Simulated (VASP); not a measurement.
# Ag (Pm-3m) in VASP: settings compared

The runs below take Ag through electric field gradients, with LDA, PBEsol, r2SCAN, PBE.

Everything below comes from runs of VASP 6.6.1. Logs are shortened: lines on timing, memory, paths and dates and some standing lists are left out, and cuts for length are marked.

### Step 1. The cell of the first run

Symmetry: Pm-3m, No. 221, cubic system. The conventional cell has a = 2.751 Å, b = 2.751 Å, c = 2.751 Å, α = 90.00°, β = 90.00°, γ = 90.00°. Within 3.6 Å of Ag (site symmetry m-3m) lie 6 Ag at 2.75 Å.

This isn't the form of Ag at room conditions, which is fcc.

### Step 2. Electric field gradients, LDA

INCAR reads:

```
SYSTEM = Ag
PREC = Accurate
ENCUT = 520
EDIFF = 1E-8
ISMEAR = -1
SIGMA = 0.05
LREAL = .FALSE.
LASPH = .TRUE.
NELM = 60
ALGO = Normal
ISIF = 2
LWAVE = .FALSE.
LCHARG = .FALSE.
GGA = CA
LEFG = .TRUE.
NBANDS = 12
```

KPOINTS reads:

```
regular mesh
0
G
  12 12 12
  0 0 0
```

POSCAR reads:

```
Ag
1.0
    2.7514544691      0.0000000000      0.0000000000
    0.0000000000      2.7514544691      0.0000000000
    0.0000000000      0.0000000000      2.7514544691
Ag
1
Direct
    0.0000000000      0.0000000000      0.0000000000
```

Potentials or basis: VASP PAW LDA potentials, release 64 (Ag).

Started as:

```
cat potpaw_LDA.64/Ag/POTCAR > POTCAR
mpirun -np 1 vasp_std > vasp.out
```

OUTCAR:

```text
SYSTEM = Ag
   PREC = Accurate
   ENCUT = 520
   EDIFF = 1E-8
   ISMEAR = -1
   LREAL = .FALSE.
   LASPH = .TRUE.
   NELM = 60
   ISIF = 2
   GGA = CA

 ion  position               nearest neighbor table
   1  0.000  0.000  0.000-

  LATTYP: Found a simple cubic cell.
 ALAT       =     2.7514544691

  Lattice vectors:

 A1 = (   2.7514544691,   0.0000000000,   0.0000000000)
 A2 = (   0.0000000000,   2.7514544691,   0.0000000000)
 A3 = (   0.0000000000,   0.0000000000,   2.7514544691)

Analysis of symmetry for initial positions (statically):
=====================================================================
 Subroutine PRICEL returns:
 Original cell was already a primitive cell.

 Routine SETGRP: Setting up the symmetry group for a
 simple cubic supercell.

 Subroutine GETGRP returns: Found 48 space group operations
 (whereof 48 operations were pure point group operations)
 out of a pool of 48 trial point group operations.

The static configuration has the point symmetry O_h .

Analysis of symmetry for dynamics (positions and initial velocities):
=====================================================================
 Subroutine PRICEL returns:
 Original cell was already a primitive cell.

 Routine SETGRP: Setting up the symmetry group for a
 simple cubic supercell.

 Subroutine GETGRP returns: Found 48 space group operations
 (whereof 48 operations were pure point group operations)
 out of a pool of 48 trial point group operations.

The dynamic configuration has the point symmetry O_h .

 Subroutine INISYM returns: Found 48 space group operations
 (whereof 48 operations are pure point group operations),
 and found     1 'primitive' translations

----------------------------------------------------------------------------------------

                                     Primitive cell

  volume of cell :      20.8299

  direct lattice vectors                    reciprocal lattice vectors
     2.751454469  0.000000000  0.000000000     0.363444139  0.000000000  0.000000000
     0.000000000  2.751454469  0.000000000     0.000000000  0.363444139  0.000000000
     0.000000000  0.000000000  2.751454469     0.000000000  0.000000000  0.363444139

  length of vectors
[... 122 lines left out ...]
  ---------------------------------------------------
  free energy    TOTEN  =        -3.29980907 eV

  energy without entropy =       -3.29644812  energy(sigma->0) =       -3.29812860

 E-fermi :   5.5372     XC(G=0): -11.3458

 val. band max:        5.4627270465   @ k =   0.4167   0.2500   0.0000
 cond. band min:       5.5906906815   @ k =   0.3333   0.3333   0.1667
 fundamental gap:      0.1279636349
 Fermi energy:         5.5371782230

 k-point     1 :       0.0000    0.0000    0.0000
  band No.  band energies     occupation
      1      -0.8229      2.00000
      2      -0.0929      2.00000
      3      -0.0929      2.00000
      4       2.8517      2.00000
      5       2.8517      2.00000
      6       2.8517      2.00000
      7      19.3786      0.00000
      8      19.3786      0.00000
      9      19.3786      0.00000
     10      24.5537      0.00000
     11      24.5537      0.00000
     12      25.0261      0.00000
[... 331 lines left out ...]
 k-point    24 :       0.4167    0.3333    0.0000
  band No.  band energies     occupation
      1       0.3810      2.00000
      2       0.5367      2.00000
      3       2.0826      2.00000
      4       2.2656      2.00000
      5       2.5652      2.00000
      6       6.3227      0.00000
      7      10.0530      0.00000
      8      14.9512      0.00000
      9      18.2054      0.00000
     10      25.4434      0.00000
     11      27.1598      0.00000
     12      27.8494      0.00000

 [... further k-points ...]

------------------------ aborting loop because EDIFF is reached ----------------------------------------

  FORCE on cell =-STRESS in cart. coord.  units (eV):
  Direction    XX          YY          ZZ          XY          YZ          ZX
  --------------------------------------------------------------------------------------
  -------------------------------------------------------------------------------------
  Total       -1.1180713     -1.1180713     -1.1180713      0.0000000      0.0000000     -0.0000000
  in kB      -85.9989404    -85.9989404    -85.9989404      0.0000000      0.0000000     -0.0000000
  external PRESSURE =     -85.9989404 kB  Pullay stress =       0.0000000 kB

 VOLUME and BASIS-vectors are now :
 -----------------------------------------------------------------------------
  energy-cutoff  :      520.00
  volume of cell :       20.83
      direct lattice vectors                 reciprocal lattice vectors
     2.751454469  0.000000000  0.000000000     0.363444139  0.000000000  0.000000000
     0.000000000  2.751454469  0.000000000     0.000000000  0.363444139  0.000000000
     0.000000000  0.000000000  2.751454469     0.000000000  0.000000000  0.363444139

 POSITION                                       TOTAL-FORCE (eV/Angst)
 -----------------------------------------------------------------------------------
      0.00000      0.00000      0.00000         0.000000      0.000000      0.000000
 -----------------------------------------------------------------------------------
    total drift:                                0.000000      0.000000      0.000000

  FREE ENERGIE OF THE ION-ELECTRON SYSTEM (eV)
  ---------------------------------------------------
  free  energy   TOTEN  =        -3.2998090692 eV

  energy  without entropy=       -3.2964481237  energy(sigma->0) =       -3.29812860

 Electric field gradients (V/A^2)
---------------------------------------------------------------------
 ion       V_xx      V_yy      V_zz      V_xy      V_xz      V_yz
---------------------------------------------------------------------
   1      -0.000    -0.000    -0.000    -0.000    -0.000     0.000
---------------------------------------------------------------------

 Electric field gradients after diagonalization (V/A^2)
 (convention: |V_zz| > |V_xx| > |V_yy|)
----------------------------------------------------------------------
 ion       V_xx      V_yy      V_zz     asymmetry (V_yy - V_xx)/ V_zz
----------------------------------------------------------------------
   1      -0.000    -0.000    -0.000      -0.010
----------------------------------------------------------------------

           NMR quadrupolar parameters

 Cq : quadrupolar parameter    Cq=e*Q*V_zz/h
 eta: asymmetry parameters     (V_yy - V_xx)/ V_zz
 Q  : nuclear electric quadrupole moment in mb (millibarn)
----------------------------------------------------------------------
 ion       Cq(MHz)       eta       Q (mb)
----------------------------------------------------------------------
   1      -0.000      -0.010       1.000
----------------------------------------------------------------------
```

OSZICAR:

```text
N       E                     dE             d eps       ncg     rms          rms(c)
DAV:   1     0.519707441605E+02    0.51971E+02   -0.53526E+03  2032   0.804E+02
DAV:   2    -0.269308361530E+01   -0.54664E+02   -0.51667E+02  2304   0.187E+02
DAV:   3    -0.354108505073E+01   -0.84800E+00   -0.84758E+00  2392   0.251E+01
DAV:   4    -0.354407292676E+01   -0.29879E-02   -0.29878E-02  2244   0.155E+00
DAV:   5    -0.354410298300E+01   -0.30056E-04   -0.30056E-04  2440   0.144E-01    0.401E+00
DAV:   6    -0.330993123379E+01    0.23417E+00   -0.10439E+00  2224   0.875E+00    0.269E+00
DAV:   7    -0.330326152136E+01    0.66697E-02   -0.42031E-03  2180   0.691E-01    0.153E+00
DAV:   8    -0.329980224018E+01    0.34593E-02   -0.90752E-04  2184   0.216E-01    0.302E-02
DAV:   9    -0.329980871600E+01   -0.64758E-05   -0.10691E-05  2348   0.211E-02    0.691E-03
DAV:  10    -0.329980908659E+01   -0.37058E-06   -0.15457E-06  2284   0.987E-03    0.143E-03
DAV:  11    -0.329980906907E+01    0.17517E-07   -0.35152E-08  2200   0.136E-03    0.542E-04
DAV:  12    -0.329980906920E+01   -0.12824E-09   -0.14847E-09  1328   0.331E-04
   1 F= -.32998091E+01 E0= -.32981286E+01  d E =-.336095E-02
```

stdout:

```text
POSCAR found type information on POSCAR Ag
 POSCAR found :  1 types and       1 ions
 scaLAPACK will be used
 LDA part: xc-table for (Slater(with rela. corr.)+CA(PZ))
 , standard interpolation
 POSCAR, INCAR and KPOINTS ok, starting setup
 FFT: planning ... GRIDC
 FFT: planning ... GRID_SOFT
 FFT: planning ... GRID
 WAVECAR not read
 entering main loop
ion   1
```

Run time: 10 s. Hardware: 1 thread of Intel Xeon Platinum 8375C at 2.90GHz (Ice Lake), shared host; peak memory 0.13 GiB.

Results:

| Item | Value |
| --- | --- |
| Free energy | -3.2998 eV |
| Pressure | -8.6 GPa |
| Band gap on the k mesh | zero (an odd number of electrons rules out a gap without spin polarisation) |
| Largest electric field gradient by atom | zero within the noise of the run |

Caveat: the cell stands under tension.

### Step 3. Electric field gradients, PBEsol

INCAR reads:

```
SYSTEM = Ag
ALGO = Normal
EDIFF = 1E-8
ENCUT = 520
GGA = PS
ISIF = 2
ISMEAR = -1
LASPH = .True.
LCHARG = .False.
LEFG = .True.
LREAL = .False.
LWAVE = .False.
NBANDS = 12
NELM = 100
PREC = Accurate
SIGMA = 0.05
```

KPOINTS reads:

```
k-points
0
Gamma
  12 12 12
  0 0 0
```

POSCAR is that of step 2.

Potentials or basis: VASP PAW PBE potentials, release 64 (Ag).

Started as:

```
cat potpaw_PBE.64/Ag/POTCAR > POTCAR
mpirun -np 1 vasp_std > vasp.out
```

OUTCAR:

```text
SYSTEM = Ag
   EDIFF = 1E-8
   ENCUT = 520
   GGA = PS
   ISIF = 2
   ISMEAR = -1
   LASPH = .True.
   LREAL = .False.
   NELM = 100
   PREC = Accurate

 ion  position               nearest neighbor table
   1  0.000  0.000  0.000-

  LATTYP: Found a simple cubic cell.
 ALAT       =     2.7514544691

  Lattice vectors:

 A1 = (   2.7514544691,   0.0000000000,   0.0000000000)
 A2 = (   0.0000000000,   2.7514544691,   0.0000000000)
 A3 = (   0.0000000000,   0.0000000000,   2.7514544691)

Analysis of symmetry for initial positions (statically):
=====================================================================
 Subroutine PRICEL returns:
 Original cell was already a primitive cell.

 Routine SETGRP: Setting up the symmetry group for a
 simple cubic supercell.

 Subroutine GETGRP returns: Found 48 space group operations
 (whereof 48 operations were pure point group operations)
 out of a pool of 48 trial point group operations.

[... 537 lines left out ...]

 VOLUME and BASIS-vectors are now :
 -----------------------------------------------------------------------------
  energy-cutoff  :      520.00
  volume of cell :       20.83
      direct lattice vectors                 reciprocal lattice vectors
     2.751454469  0.000000000  0.000000000     0.363444139  0.000000000  0.000000000
     0.000000000  2.751454469  0.000000000     0.000000000  0.363444139  0.000000000
     0.000000000  0.000000000  2.751454469     0.000000000  0.000000000  0.363444139

 POSITION                                       TOTAL-FORCE (eV/Angst)
 -----------------------------------------------------------------------------------
      0.00000      0.00000      0.00000         0.000000      0.000000      0.000000
 -----------------------------------------------------------------------------------
    total drift:                               -0.000000      0.000000      0.000000

  FREE ENERGIE OF THE ION-ELECTRON SYSTEM (eV)
  ---------------------------------------------------
  free  energy   TOTEN  =        -2.8827966170 eV

  energy  without entropy=       -2.8794918654  energy(sigma->0) =       -2.88114424

 Electric field gradients (V/A^2)
---------------------------------------------------------------------
 ion       V_xx      V_yy      V_zz      V_xy      V_xz      V_yz
---------------------------------------------------------------------
   1      -0.000    -0.000    -0.000    -0.000     0.000     0.000
---------------------------------------------------------------------

 Electric field gradients after diagonalization (V/A^2)
 (convention: |V_zz| > |V_xx| > |V_yy|)
----------------------------------------------------------------------
 ion       V_xx      V_yy      V_zz     asymmetry (V_yy - V_xx)/ V_zz
----------------------------------------------------------------------
   1      -0.000    -0.000    -0.000      -0.388
----------------------------------------------------------------------

           NMR quadrupolar parameters

 Cq : quadrupolar parameter    Cq=e*Q*V_zz/h
 eta: asymmetry parameters     (V_yy - V_xx)/ V_zz
 Q  : nuclear electric quadrupole moment in mb (millibarn)
----------------------------------------------------------------------
 ion       Cq(MHz)       eta       Q (mb)
----------------------------------------------------------------------
   1      -0.000      -0.388       1.000
----------------------------------------------------------------------
```

OSZICAR:

```text
N       E                     dE             d eps       ncg     rms          rms(c)
DAV:   1     0.519558161711E+02    0.51956E+02   -0.53554E+03  2032   0.804E+02
DAV:   2    -0.231196127497E+01   -0.54268E+02   -0.51275E+02  2300   0.186E+02
DAV:   3    -0.315242412130E+01   -0.84046E+00   -0.84005E+00  2396   0.250E+01
DAV:   4    -0.315527464683E+01   -0.28505E-02   -0.28504E-02  2228   0.152E+00
DAV:   5    -0.315530230006E+01   -0.27653E-04   -0.27653E-04  2452   0.139E-01    0.408E+00
DAV:   6    -0.289182249652E+01    0.26348E+00   -0.11573E+00  2196   0.926E+00    0.256E+00
DAV:   7    -0.288578304246E+01    0.60395E-02   -0.52904E-03  2204   0.733E-01    0.149E+00
DAV:   8    -0.288278418063E+01    0.29989E-02   -0.86202E-04  2216   0.206E-01    0.472E-02
DAV:   9    -0.288279386063E+01   -0.96800E-05   -0.13344E-05  2312   0.263E-02    0.104E-02
DAV:  10    -0.288279676031E+01   -0.28997E-05   -0.27713E-06  2340   0.140E-02    0.166E-03
DAV:  11    -0.288279664118E+01    0.11913E-06   -0.10128E-07  2272   0.257E-03    0.620E-04
DAV:  12    -0.288279661398E+01    0.27204E-07   -0.28738E-09  1516   0.425E-04    0.887E-05
DAV:  13    -0.288279661696E+01   -0.29891E-08   -0.23836E-10  1180   0.133E-04
   1 F= -.28827966E+01 E0= -.28811442E+01  d E =-.330475E-02
```

Wall time 13 s (1 thread of Intel Xeon Platinum 8375C at 2.90GHz (Ice Lake), shared host); peak memory 0.13 GiB.

What came out:

```
Free energy                             : -2.8828 eV
Pressure                                : -5.3 GPa
Band gap on the k mesh                  : zero (an odd number of electrons rules out a gap without spin polarisation)
Largest electric field gradient by atom : zero within the noise of the run
```

Caveat: the cell stands under tension; the PAW data sets were made with another functional, which shifts forces and pressure a little.

(Part 1 of 2 ends here.)
